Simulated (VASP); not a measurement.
# CdSe (P6_3mc) in VASP: single point with PBE

Aim: the single point of CdSe with PBE.

Program: VASP 6.6.1. These are calculated values, not measurements. Logs are shortened: lines on timing, memory, paths and dates and some standing lists are left out, and cuts for length are marked.

## Step 1: The cell of the first run

The structure is hexagonal, space group P6_3mc (No. 186). Conventional cell: a = 4.338 Å, b = 4.338 Å, c = 7.082 Å, α = 90.00°, β = 90.00°, γ = 120.00°. Within 3.5 Å of Cd (site symmetry 3m) lie 4 Se at 2.63 to 2.73 Å. Se (site symmetry 3m) has 4 Cd at 2.63 to 2.73 Å within 3.5 Å.

## Step 2: Single point, PBE

INCAR reads:

```
  ALGO = Normal
  EDIFF = 1E-6
  ENCUT = 500
  GGA = PE
  GGA_COMPAT = F
  ISIF = 2
  ISMEAR = 0
  LASPH = T
  LCHARG = F
  LREAL = F
  LWAVE = F
  NBANDS = 26
  NELM = 120
  PREC = Accurate
  SIGMA = 0.01
```

KPOINTS reads:

```
k-points
0
Gamma
  6 6 4
```

POSCAR reads:

```
CdSe
1.0
    4.3378874147      0.0000000000      0.0000000000
   -2.1689437074      3.7567214704      0.0000000000
    0.0000000000      0.0000000000      7.0818534073
Cd Se
2 2
Direct
    0.3333333333      0.6666666667      0.0000000000
    0.6666666667      0.3333333333      0.5000000000
    0.3333333333      0.6666666667      0.3850000000
    0.6666666667      0.3333333333      0.8850000000
```

Potentials or basis: VASP PAW PBE potentials, release 64 (Cd, Se).

Launch:

```bash
cat potpaw_PBE.64/Cd/POTCAR potpaw_PBE.64/Se/POTCAR > POTCAR
mpirun -np 1 vasp_std > vasp.out
```

OUTCAR:

```text
EDIFF = 1E-6
   ENCUT = 500
   GGA = PE
   ISIF = 2
   ISMEAR = 0
   LASPH = T
   LREAL = F
   NELM = 120
   PREC = Accurate

 ion  position               nearest neighbor table
   1  0.333  0.667  0.000-   4 2.63   4 2.63   4 2.63   3 2.73
   2  0.667  0.333  0.500-   3 2.63   3 2.63   3 2.63   4 2.73
   3  0.333  0.667  0.385-   2 2.63   2 2.63   2 2.63   1 2.73
   4  0.667  0.333  0.885-   1 2.63   1 2.63   1 2.63   2 2.73

  LATTYP: Found a hexagonal cell.
 ALAT       =     4.3378874147
 C/A-ratio  =     1.6325581395

  Lattice vectors:

 A1 = (   4.3378874147,   0.0000000000,   0.0000000000)
 A2 = (  -2.1689437074,   3.7567214704,   0.0000000000)
 A3 = (   0.0000000000,   0.0000000000,   7.0818534073)

Analysis of symmetry for initial positions (statically):
=====================================================================
 Subroutine PRICEL returns:
 Original cell was already a primitive cell.

 Routine SETGRP: Setting up the symmetry group for a
 hexagonal supercell.

 Subroutine GETGRP returns: Found 12 space group operations
 (whereof  6 operations were pure point group operations)
 out of a pool of 24 trial point group operations.

The static configuration has the point symmetry C_3v.
 The point group associated with its full space group is C_6v.

Analysis of symmetry for dynamics (positions and initial velocities):
=====================================================================
 Subroutine PRICEL returns:
 Original cell was already a primitive cell.

 Routine SETGRP: Setting up the symmetry group for a
 hexagonal supercell.

 Subroutine GETGRP returns: Found 12 space group operations
 (whereof  6 operations were pure point group operations)
 out of a pool of 24 trial point group operations.

The dynamic configuration has the point symmetry C_3v.
 The point group associated with its full space group is C_6v.

 Subroutine INISYM returns: Found 12 space group operations
 (whereof  6 operations are pure point group operations),
 and found     1 'primitive' translations

----------------------------------------------------------------------------------------

                                     Primitive cell

  volume of cell :     115.4075

  direct lattice vectors                    reciprocal lattice vectors
     4.337887415  0.000000000  0.000000000     0.230526960  0.133094775  0.000000000
    -2.168943707  3.756721470  0.000000000     0.000000000  0.266189551  0.000000000
     0.000000000  0.000000000  7.081853407     0.000000000  0.000000000  0.141205973

  length of vectors
     4.337887415  4.337888082  7.081853407     0.266189592  0.266189551  0.141205973

  position of ions in fractional coordinates (direct lattice)
     0.333333333  0.666666667  0.000000000
     0.666666667  0.333333333  0.500000000
     0.333333333  0.666666667  0.385000000
     0.666666667  0.333333333  0.885000000

  ion indices of the primitive-cell ions
   primitive index   ion index
                 1           1
                 2           2
                 3           3
                 4           4

----------------------------------------------------------------------------------------

 KPOINTS: k-points

Automatic generation of k-mesh.
 Grid dimensions read from file:
 generate k-points for:    6    6    4

 Generating k-lattice:

  Cartesian coordinates                     Fractional coordinates (reciprocal lattice)
     0.038421160  0.022182463  0.000000000     0.166666667  0.000000000  0.000000000
     0.000000000  0.044364925  0.000000000     0.000000000  0.166666667  0.000000000
     0.000000000  0.000000000  0.035301493     0.000000000  0.000000000  0.250000000

  Length of vectors
     0.044364932  0.044364925  0.035301493

  Shift w.r.t. Gamma in fractional coordinates (k-lattice)
     0.000000000  0.000000000  0.000000000

 Subroutine IBZKPT returns following result:
 ===========================================

 Found     21 irreducible k-points:

 Following reciprocal coordinates:
            Coordinates               Weight
  0.000000  0.000000  0.000000      1.000000
  0.166667 -0.000000  0.000000      6.000000
  0.333333 -0.000000  0.000000      6.000000
  0.500000  0.000000  0.000000      3.000000
  0.166667  0.166667  0.000000      6.000000
  0.333333  0.166667  0.000000     12.000000
[... 13 lines left out ...]
  0.333333  0.166667  0.500000     12.000000
  0.333333  0.333333  0.500000      2.000000
   k-points           NKPTS =     21   k-points in BZ     NKDIM =     21   number of bands    NBANDS=     26
   number of dos      NEDOS =    301   number of ions     NIONS =      4
   total plane-waves  NPLWV =  55296
   dimension x,y,z NGX =    32 NGY =   32 NGZ =   54
   dimension x,y,z NGXF=    64 NGYF=   64 NGZF=  108
   ions per type =               2   2
   NGX,Y,Z   is equivalent  to a cutoff of  12.26, 12.26, 12.68 a.u.
   NGXF,Y,Z  is equivalent  to a cutoff of  24.53, 24.53, 25.35 a.u.
 SYSTEM =  unknown system
   PREC   = accura    normal or accurate (medium, high low for compatibility)
   ISTART =      0    job   : 0-new  1-cont  2-samecut
   ICHARG =      2    charge: 1-file 2-atom 10-const
   ISPIN  =      1    spin polarized calculation?
   LNONCOLLINEAR =      F non collinear calculations
   LSORBIT =      F    spin-orbit coupling
   LASPH  =      T    aspherical Exc in radial PAW
   ENCUT  =  500.0 eV  36.75 Ry    6.06 a.u.   7.91  7.91 12.91*2*pi/ulx,y,z
   NELM   =    120;   NELMIN=  2; NELMDL= -5     # of ELM steps
   EDIFF  = 0.1E-05   stopping-criterion for ELM
   LREAL  =      F    real-space projection
   EDIFFG = 0.1E-04   stopping-criterion for IOM
   NSW    =      0    number of steps for IOM
   IBRION =     -1    ionic relax: 0-MD 1-quasi-New 2-CG
   NFREE  =      0    steps in history (QN), initial steepest desc. (CG)
   ISIF   =      2    stress and relaxation
   ISYM   =      2    0-nonsym 1-usesym 2-fastsym
   POTIM  = 0.5000    time-step for ionic-motion
   TEBEG  =    0.0;   TEEND  =   0.0 temperature during run
   PSTRESS=    0.0 pullay stress
   NELECT =      36.0000    total number of electrons
   NUPDOWN=      -1.0000    fix difference up-down
   EMIN   =  10.00;   EMAX   =-10.00  energy-range for DOS
   EFERMI =   0.00;   METHOD = LEGACY
   ISMEAR =     0;   SIGMA  =   0.01  broadening in eV -4-tet -1-fermi 0-gaus
   EFERMI_NEDOS =   21; number of points for ismear=-14 and -15
   IALGO  =     38    algorithm
   IMIX   =      4    mixing-type and parameters
     AMIX     =   0.40;   BMIX     =  1.00
     AMIX_MAG =   1.60;   BMIX_MAG =  1.00
  volume/ion in A,a.u.               =      28.85       194.70
  Fermi-wavevector in a.u.,A,eV,Ry     =   1.110276  2.098117 16.772074  1.232713
  Thomas-Fermi vector in A             =   2.246826
   LORBIT       =      0    0 simple, 1 ext, 2 COOP (PROOUT), +10 PAW based schemes
   GGA     = PE    functional components
   LHFCALC =     F    Hartree Fock is set to
   AEXX    =    0.0000 exact exchange contribution
   IVDW    =     0    specifies the selected vdW correction
   LEPSILON=     F    determine dielectric tensor
   LRPA    =     F    only Hartree local field effects (RPA)
 non-spin polarized calculation
 Gauss-broadening in eV      SIGMA  =   0.01
  energy-cutoff  :      500.00
  volume of cell :      115.41
 maximum number of plane-waves:      2958
 NGX is ok and might be reduce to    32

 number of electron      36.0000001 magnetization

 Free energy of the ion-electron system (eV)
  ---------------------------------------------------
  ext. energy  EPLUGINS =         0.00000000
  ---------------------------------------------------
  free energy    TOTEN  =       -10.94972389 eV

  energy without entropy =      -10.94972389  energy(sigma->0) =      -10.94972389

 E-fermi :   0.8071     XC(G=0):  -8.7621

 val. band max:        0.7305551997   @ k =   0.0000   0.0000   0.0000
 cond. band min:       1.3755844378   @ k =   0.0000   0.0000   0.0000
 fundamental gap:      0.6450292380
 Fermi energy:         0.8070993364

 k-point     1 :       0.0000    0.0000    0.0000
  band No.  band energies     occupation
      1     -11.7170      2.00000
      2     -11.3733      2.00000
      3      -7.1186      2.00000
      4      -7.1186      2.00000
      5      -7.0669      2.00000
      6      -7.0669      2.00000
[... 18 lines left out ...]
     25       7.6931      0.00000
     26       8.3581      0.00000

 k-point     2 :       0.1667   -0.0000    0.0000
  band No.  band energies     occupation
      1     -11.6378      2.00000
      2     -11.3355      2.00000
      3      -7.0867      2.00000
      4      -7.0720      2.00000
      5      -7.0275      2.00000
      6      -7.0262      2.00000
[... 18 lines left out ...]
     25       7.9267      0.00000
     26       8.3230      0.00000

 k-point     3 :       0.3333   -0.0000    0.0000
  band No.  band energies     occupation
      1     -11.4658      2.00000
      2     -11.2706      2.00000
      3      -7.0326      2.00000
      4      -7.0229      2.00000
      5      -6.9448      2.00000
      6      -6.9146      2.00000
[... 18 lines left out ...]
     25       8.5676      0.00000
     26       8.8465      0.00000

 k-point     4 :       0.5000    0.0000    0.0000
  band No.  band energies     occupation
      1     -11.3633      2.00000
      2     -11.2536      2.00000
      3      -7.0129      2.00000
      4      -7.0109      2.00000
      5      -6.9058      2.00000
      6      -6.8533      2.00000
[... 18 lines left out ...]
     25       8.5681      0.00000
     26      10.2326      0.00000
[... 409 lines left out ...]
      1     -11.3935      2.00000
      2     -11.3935      2.00000
      3      -7.0151      2.00000
      4      -7.0151      2.00000
      5      -6.9865      2.00000
      6      -6.9865      2.00000
[... 18 lines left out ...]
     25       8.2799      0.00000
     26       8.2799      0.00000

 k-point    20 :       0.3333    0.1667    0.5000
  band No.  band energies     occupation
      1     -11.3029      2.00000
      2     -11.3029      2.00000
      3      -6.9715      2.00000
      4      -6.9715      2.00000
      5      -6.9539      2.00000
      6      -6.9539      2.00000
[... 18 lines left out ...]
     25       8.6766      0.00000
     26       8.6766      0.00000

 k-point    21 :       0.3333    0.3333    0.5000
  band No.  band energies     occupation
      1     -11.2735      2.00000
      2     -11.2735      2.00000
      3      -6.9544      2.00000
      4      -6.9544      2.00000
      5      -6.9426      2.00000
      6      -6.9426      2.00000
[... 18 lines left out ...]
     25       9.3909      0.00000
     26       9.3909      0.00000

------------------------ aborting loop because EDIFF is reached ----------------------------------------

  FORCE on cell =-STRESS in cart. coord.  units (eV):
  Direction    XX          YY          ZZ          XY          YZ          ZX
  --------------------------------------------------------------------------------------
  -------------------------------------------------------------------------------------
  Total        1.7690092      1.7690100      0.4735300     -0.0000000     -0.0000000      0.0000000
  in kB       24.5587625     24.5587726      6.5739112     -0.0000000     -0.0000000      0.0000000
  external PRESSURE =      18.5638154 kB  Pullay stress =       0.0000000 kB

 VOLUME and BASIS-vectors are now :
 -----------------------------------------------------------------------------
  energy-cutoff  :      500.00
  volume of cell :      115.41
      direct lattice vectors                 reciprocal lattice vectors
     4.337887415  0.000000000  0.000000000     0.230526960  0.133094775  0.000000000
    -2.168943707  3.756721470  0.000000000     0.000000000  0.266189551  0.000000000
     0.000000000  0.000000000  7.081853407     0.000000000  0.000000000  0.141205973

 POSITION                                       TOTAL-FORCE (eV/Angst)
 -----------------------------------------------------------------------------------
     -0.00000      2.50448      0.00000        -0.000000     -0.000000      0.265191
      2.16894      1.25224      3.54093         0.000000     -0.000000      0.265191
     -0.00000      2.50448      2.72651         0.000000      0.000000     -0.265191
      2.16894      1.25224      6.26744        -0.000000      0.000000     -0.265191
 -----------------------------------------------------------------------------------
    total drift:                               -0.000000     -0.000000     -0.000096

  FREE ENERGIE OF THE ION-ELECTRON SYSTEM (eV)
  ---------------------------------------------------
  free  energy   TOTEN  =       -10.9497238923 eV

  energy  without entropy=      -10.9497238923  energy(sigma->0) =      -10.94972389
```

It took 74 s on 1 thread of Intel Xeon 8481C, shared host; peak memory 0.24 GiB.

Results:

```yaml
Free_energy: -10.9497 eV
Pressure: 1.9 GPa
Largest_force: 0.265 eV/Å
Band_gap_on_the_k_mesh: 0.65 eV
```

Forces on the atoms (eV/Å):
```
Cd   0.000  0.000  0.265
Cd   0.000  0.000  0.265
Se   0.000  0.000 -0.265
Se   0.000  0.000 -0.265
```

Stress tensor (GPa, compression positive):
```
2.46 0.00 0.00
0.00 2.46 0.00
0.00 0.00 0.66
```

Levels at points of the mesh, in eV from the valence-band top:
| k point | band 16 | band 17 | band 18 | band 19 | band 20 | band 21 |
| --- | --- | --- | --- | --- | --- | --- |
| (0.00, 0.00, 0.00) | 0.00 | 0.00 | 0.00 | 0.64 | 2.09 | 5.88 |
| (0.50, 0.00, 0.00) | -1.77 | -1.17 | -0.79 | 3.18 | 3.31 | 4.82 |
| (0.00, 0.00, 0.50) | -0.36 | -0.36 | -0.36 | 2.29 | 2.29 | 5.79 |
| (0.50, 0.00, 0.50) | -1.31 | -1.23 | -1.23 | 2.97 | 2.97 | 4.78 |

Caveat: semilocal functionals underestimate gaps, and a narrow one can read as zero.
